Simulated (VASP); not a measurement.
# TlC4F5 (a cell with a defect) in VASP: notebook

Runs on TlC4F5 (a cell with a defect). Level: PBE. Tasks: single point.

Program: VASP 6.6.1. These are calculated values, not measurements. Logs are shortened: lines on timing, memory, paths and dates and some standing lists are left out, and cuts for length are marked.

## (1) The cell of the first run

The cell holds a defect, 10 atoms: a = 5.041 Å, b = 5.780 Å, c = 6.337 Å, α = 103.34°, β = 108.24°, γ = 107.40°.

## (2) Single point, PBE

Contents of INCAR:

```
PREC = Accurate
ENCUT = 520
EDIFF = 1E-7
ISMEAR = 0
SIGMA = 0.1
LREAL = F
LASPH = T
NELM = 100
ALGO = Normal
ISIF = 2
LWAVE = F
LCHARG = F
GGA = PE
NBANDS = 43
```

Contents of KPOINTS:

```
Automatic mesh
0
Gamma
  3 3 3
```

Contents of POSCAR:

```
TlC4F5
1.0
    5.0406820000     -0.0043730000      0.0734790000
   -1.7252050000      5.5165690000      0.0725880000
   -2.0670230000     -2.2514910000      5.5513900000
Tl C F
1 4 5
Direct
   -0.0013037367      0.9912072870      0.9930588632
    0.2044217197      0.1360973611      0.7897928737
    0.7749168306      0.8713305329      0.2159494731
    0.1700039577      0.3223445301      0.7293564196
    0.8145271067      0.6476371159      0.2438286050
    0.3916444333      0.0152767606      0.7529226823
    0.6049608196      1.0026450812      0.2446628831
    0.3730691932      0.4184190439      0.6449224513
    0.6860966341      0.5965749877      0.3923172611
   -0.0072880165      0.4278948688      0.7576998704
```

Potentials or basis: VASP PAW PBE potentials, release 64 (Tl_d, C, F).

Launch:

```
$ cat potpaw_PBE.64/Tl_d/POTCAR potpaw_PBE.64/C/POTCAR potpaw_PBE.64/F/POTCAR > POTCAR
$ mpirun -np 1 vasp_std > vasp.out
```

OUTCAR:

```text
PREC = Accurate
   ENCUT = 520
   EDIFF = 1E-7
   ISMEAR = 0
   LREAL = F
   LASPH = T
   NELM = 100
   ISIF = 2
   GGA = PE

 ion  position               nearest neighbor table
   1  0.999  0.991  0.993-   2 2.06   3 2.17   6 2.84   7 2.92   4 2.93   5 2.93   7 2.94   6 3.02

   2  0.204  0.136  0.790-   4 1.26   6 1.37   1 2.06
   3  0.775  0.871  0.216-   7 1.33   5 1.41   1 2.17
   4  0.170  0.322  0.729-  10 1.26   2 1.26   8 1.34   1 2.93
   5  0.815  0.648  0.244-   9 1.34   3 1.41   1 2.93
   6  0.392  0.015  0.753-   2 1.37   1 2.84   1 3.02
   7  0.605  0.003  0.245-   3 1.33   1 2.92   1 2.94
   8  0.373  0.418  0.645-   4 1.34
   9  0.686  0.597  0.392-   5 1.34
  10  0.993  0.428  0.758-   4 1.26

  LATTYP: Found a triclinic cell.
 ALAT       =     6.7506089727
 B/A-ratio  =     1.5769075537
 C/A-ratio  =     1.9720936252
 COS(alpha) =     0.0013105711
 COS(beta)  =     0.4606222102
 COS(gamma) =     0.8730380295

  Lattice vectors:

 A1 = (  -2.9736590000,   2.2558640000,  -5.6248690000)
 A2 = (  -4.6988640000,   7.7724330000,  -5.5522810000)
 A3 = (   2.5437740000,  -6.5257830000, -11.3214350000)

Analysis of symmetry for initial positions (statically):
=====================================================================
 Subroutine PRICEL returns:
 Original cell was already a primitive cell.

 Routine SETGRP: Setting up the symmetry group for a
 triclinic supercell.

 Subroutine GETGRP returns: Found  1 space group operations
 (whereof  1 operations were pure point group operations)
 out of a pool of  2 trial point group operations.

The static configuration has the point symmetry C_1 .

Analysis of symmetry for dynamics (positions and initial velocities):
=====================================================================
 Subroutine PRICEL returns:
 Original cell was already a primitive cell.

 Routine SETGRP: Setting up the symmetry group for a
 triclinic supercell.

 Subroutine GETGRP returns: Found  1 space group operations
 (whereof  1 operations were pure point group operations)
 out of a pool of  2 trial point group operations.

The dynamic configuration has the point symmetry C_1 .

 Subroutine INISYM returns: Found  1 space group operations
 (whereof  1 operations are pure point group operations),
 and found     1 'primitive' translations

[... 105 lines left out ...]
   ISIF   =      2    stress and relaxation
   ISYM   =      2    0-nonsym 1-usesym 2-fastsym
   POTIM  = 0.5000    time-step for ionic-motion
   TEBEG  =    0.0;   TEEND  =   0.0 temperature during run
   PSTRESS=    0.0 pullay stress
   NELECT =      64.0000    total number of electrons
   NUPDOWN=      -1.0000    fix difference up-down
   EMIN   =  10.00;   EMAX   =-10.00  energy-range for DOS
   EFERMI =   0.00;   METHOD = LEGACY
   ISMEAR =     0;   SIGMA  =   0.10  broadening in eV -4-tet -1-fermi 0-gaus
   EFERMI_NEDOS =   21; number of points for ismear=-14 and -15
   IALGO  =     38    algorithm
   IMIX   =      4    mixing-type and parameters
     AMIX     =   0.40;   BMIX     =  1.00
     AMIX_MAG =   1.60;   BMIX_MAG =  1.00
  volume/ion in A,a.u.               =      15.63       105.46
  Fermi-wavevector in a.u.,A,eV,Ry     =   1.215734  2.297404 20.109524  1.478008
  Thomas-Fermi vector in A             =   2.351111
   LORBIT       =      0    0 simple, 1 ext, 2 COOP (PROOUT), +10 PAW based schemes
   GGA     = PE    functional components
   LHFCALC =     F    Hartree Fock is set to
   AEXX    =    0.0000 exact exchange contribution
   IVDW    =     0    specifies the selected vdW correction
   LEPSILON=     F    determine dielectric tensor
   LRPA    =     F    only Hartree local field effects (RPA)
 non-spin polarized calculation
 Gauss-broadening in eV      SIGMA  =   0.10
  energy-cutoff  :      520.00
  volume of cell :      156.27
 maximum number of plane-waves:      4221
 NGX is ok and might be reduce to    40
   NGX = 19   NGY = 21   NGZ = 23

 number of electron      63.9999993 magnetization

 Free energy of the ion-electron system (eV)
  ---------------------------------------------------
  ext. energy  EPLUGINS =         0.00000000
  ---------------------------------------------------
  free energy    TOTEN  =       -50.35705002 eV

  energy without entropy =      -50.35705002  energy(sigma->0) =      -50.35705002

 E-fermi :   1.4807     XC(G=0):  -8.2602

 val. band max:        1.0273873896   @ k =  -0.3333   0.0000   0.3333
 cond. band min:       3.4814307309   @ k =  -0.3333   0.0000   0.3333
 fundamental gap:      2.4540433414
 Fermi energy:         1.4807047186

 k-point     1 :       0.0000    0.0000    0.0000
  band No.  band energies     occupation
      1     -27.9647      2.00000
      2     -25.8948      2.00000
      3     -25.6118      2.00000
      4     -25.2710      2.00000
      5     -24.5031      2.00000
      6     -14.5765      2.00000
[... 633 lines left out ...]
     42       9.9457      0.00000
     43      10.0963      0.00000

------------------------ aborting loop because EDIFF is reached ----------------------------------------

  FORCE on cell =-STRESS in cart. coord.  units (eV):
  Direction    XX          YY          ZZ          XY          YZ          ZX
  --------------------------------------------------------------------------------------
  -------------------------------------------------------------------------------------
  Total        6.7400372      9.6575049      3.9107767      2.0667194     -5.0683457     -3.0818315
  in kB       69.1009065     99.0116696     40.0944690     21.1886340    -51.9622180    -31.5958715
  external PRESSURE =      69.4023483 kB  Pullay stress =       0.0000000 kB

 VOLUME and BASIS-vectors are now :
 -----------------------------------------------------------------------------
  energy-cutoff  :      520.00
  volume of cell :      156.27
      direct lattice vectors                 reciprocal lattice vectors
     5.040682000 -0.004373000  0.073479000     0.197012214  0.060324766  0.097822247
    -1.725205000  5.516569000  0.072588000    -0.000903287  0.180033266  0.072680205
    -2.067023000 -2.251491000  5.551390000    -0.002595871 -0.003152518  0.177889935

 POSITION                                       TOTAL-FORCE (eV/Angst)
 -----------------------------------------------------------------------------------
      1.27140      3.22783      5.65819        -1.789766     -1.246211      1.214560
     -0.83689     -1.02831      4.40935         0.529413     -5.370042      1.554539
      1.95651      4.31716      1.31901         4.224018     -0.874874     -2.463589
     -1.20677      0.13535      4.08483         3.598750      1.292549     -1.076649
      2.48447      3.02020      1.46045         0.074262      3.472176     -0.773219
      0.39149     -1.61264      4.20965         0.076014      0.920641     -0.281035
      2.53913     -0.53891      1.40286        -2.035395      0.443728      1.027195
     -0.17440      0.85457      3.63800        -0.266450      2.089161     -1.021781
      1.61825      2.40475      2.27162        -1.683308     -2.641018      1.655134
      2.69956      0.65022      4.31029        -2.727538      1.913890      0.164846
 -----------------------------------------------------------------------------------
    total drift:                                0.000060     -0.001238      0.000375

  FREE ENERGIE OF THE ION-ELECTRON SYSTEM (eV)
  ---------------------------------------------------
  free  energy   TOTEN  =       -50.3570500166 eV

  energy  without entropy=      -50.3570500166  energy(sigma->0) =      -50.35705002
```

OSZICAR:

```text
N       E                     dE             d eps       ncg     rms          rms(c)
DAV:   1     0.439575111963E+03    0.43958E+03   -0.34342E+04  1220   0.137E+03
DAV:   2    -0.244650463602E+02   -0.46404E+03   -0.44253E+03  1443   0.340E+02
DAV:   3    -0.549075832881E+02   -0.30443E+02   -0.30151E+02  1421   0.876E+01
DAV:   4    -0.553393967999E+02   -0.43181E+00   -0.43082E+00  1440   0.113E+01
DAV:   5    -0.553482293774E+02   -0.88326E-02   -0.88257E-02  1408   0.151E+00    0.149E+01
DAV:   6    -0.508137235791E+02    0.45345E+01   -0.62303E+00  1400   0.205E+01    0.776E+00
DAV:   7    -0.503715192377E+02    0.44220E+00   -0.27117E+00  1416   0.876E+00    0.339E+00
DAV:   8    -0.503581075607E+02    0.13412E-01   -0.27456E-01  1389   0.353E+00    0.104E+00
DAV:   9    -0.503555343620E+02    0.25732E-02   -0.27799E-02  1448   0.119E+00    0.324E-01
DAV:  10    -0.503567279400E+02   -0.11936E-02   -0.61951E-03  1456   0.511E-01    0.152E-01
DAV:  11    -0.503569245241E+02   -0.19658E-03   -0.11101E-03  1408   0.224E-01    0.596E-02
DAV:  12    -0.503570265966E+02   -0.10207E-03   -0.17587E-04  1304   0.871E-02    0.220E-02
DAV:  13    -0.503570463564E+02   -0.19760E-04   -0.42939E-05  1400   0.415E-02    0.811E-03
DAV:  14    -0.503570492674E+02   -0.29110E-05   -0.43661E-06  1400   0.136E-02    0.319E-03
DAV:  15    -0.503570499736E+02   -0.70621E-06   -0.13681E-06  1384   0.745E-03    0.165E-03
DAV:  16    -0.503570500166E+02   -0.42979E-07   -0.12817E-07   968   0.313E-03
   1 F= -.50357050E+02 E0= -.50357050E+02  d E =-.108026E-10
```

stdout:

```text
POSCAR found type information on POSCAR TlC F
 POSCAR found :  3 types and      10 ions
 scaLAPACK will be used
 LDA part: xc-table for (Slater+PW92), standard interpolation
 POSCAR, INCAR and KPOINTS ok, starting setup
 FFT: planning ... GRIDC
 FFT: planning ... GRID_SOFT
 FFT: planning ... GRID
 WAVECAR not read
 entering main loop
```

Run time: 64 s. Hardware: 1 thread of Intel Xeon 6975P-C (Granite Rapids), shared host; peak memory 0.32 GiB.

Results:

* Free energy: -50.3571 eV
* Pressure: 6.9 GPa
* Largest force: 5.616 eV/Å
* Band gap on the k mesh: 2.45 eV

Forces on the atoms (eV/Å):
```
Tl  -1.790 -1.246  1.215
C    0.529 -5.370  1.555
C    4.224 -0.875 -2.464
C    3.599  1.293 -1.077
C    0.074  3.472 -0.773
F    0.076  0.921 -0.281
F   -2.035  0.444  1.027
F   -0.266  2.089 -1.022
F   -1.683 -2.641  1.655
F   -2.728  1.914  0.165
```

Stress tensor (GPa, compression positive):
```
 6.91  2.12 -3.16
 2.12  9.90 -5.20
-3.16 -5.20  4.01
```

Caveat: the k points lie up to 0.48 Å⁻¹ apart; spin-orbit coupling is left out, which moves the levels of the heavy elements.

## (3) Single point, PBE

Contents of INCAR:

```
SYSTEM = TlC4F5
ALGO = Normal
EDIFF = 1E-7
ENCUT = 520
GGA = PE
ISIF = 2
ISMEAR = 0
LASPH = .True.
LCHARG = .True.
LELF = .True.
LREAL = .False.
LVHAR = .True.
LWAVE = .False.
NBANDS = 43
NELM = 100
PREC = Accurate
SIGMA = 0.1
```

Contents of KPOINTS:

```
k-points
0
Gamma
  3 3 3
  0 0 0
```

Contents of POSCAR:

```
TlC4F5
1.0
    5.0406820000     -0.0043730000      0.0734790000
   -1.7252050000      5.5165690000      0.0725880000
   -2.0670230000     -2.2514910000      5.5513900000
Tl C F
1 4 5
Direct
   -0.0035288843      0.9918942625      0.9962405232
    0.1867526044      0.1029121121      0.7694239499
    0.7783948059      0.8481844327      0.1946048317
    0.1955894007      0.3358678009      0.7342705727
    0.8249625346      0.6517947776      0.2575032737
    0.4190782545      0.0202677016      0.7640472669
    0.6080578343      1.0133581144      0.2457078100
    0.3932681249      0.4420118864      0.6410535546
    0.6973038765      0.5980160180      0.4077099648
   -0.0411092155      0.4081680148      0.7472882583
```

Potentials or basis: VASP PAW PBE potentials, release 64 (Tl_d, C, F).

Launch:

```
$ cat potpaw_PBE.64/Tl_d/POTCAR potpaw_PBE.64/C/POTCAR potpaw_PBE.64/F/POTCAR > POTCAR
$ mpirun -np 1 vasp_std > vasp.out
```

Run time: 67 s. Hardware: 1 thread of Intel Xeon 6975P-C (Granite Rapids), shared host; peak memory 0.32 GiB.

It converged, with:

| Quantity | Value |
| --- | --- |
| Free energy | -50.7995 eV |
| Pressure | -2.4 GPa |
| Largest force | 3.035 eV/Å |
| Band gap on the k mesh | 2.05 eV |

Forces in eV/Å, atoms in the order of the input:
```
Tl  -0.374 -0.868  0.239
C    0.476  2.610  0.405
C   -0.207  1.173 -0.529
C    0.747 -2.925 -0.316
C    0.353  1.299 -0.610
F   -1.009  0.666 -0.370
F    0.556 -0.849  0.120
F   -2.349 -0.119  0.479
F   -0.856 -1.378  0.824
F    2.662  0.390 -0.242
```

Stress tensor (GPa, compression positive):
```
-6.76  4.35 -0.77
 4.35 -2.57 -1.69
-0.77 -1.69  2.21
```

Levels at points of the mesh, in eV from the valence-band top:
| k point | band 29 | band 30 | band 31 | band 32 | band 33 | band 34 | band 35 | band 36 |
| --- | --- | --- | --- | --- | --- | --- | --- | --- |
| (0.00, 0.00, 0.00) | -2.79 | -1.73 | -0.96 | -0.05 | 2.37 | 2.79 | 3.38 | 4.12 |

Caveat: the k points lie up to 0.48 Å⁻¹ apart; spin-orbit coupling is left out, which moves the levels of the heavy elements.
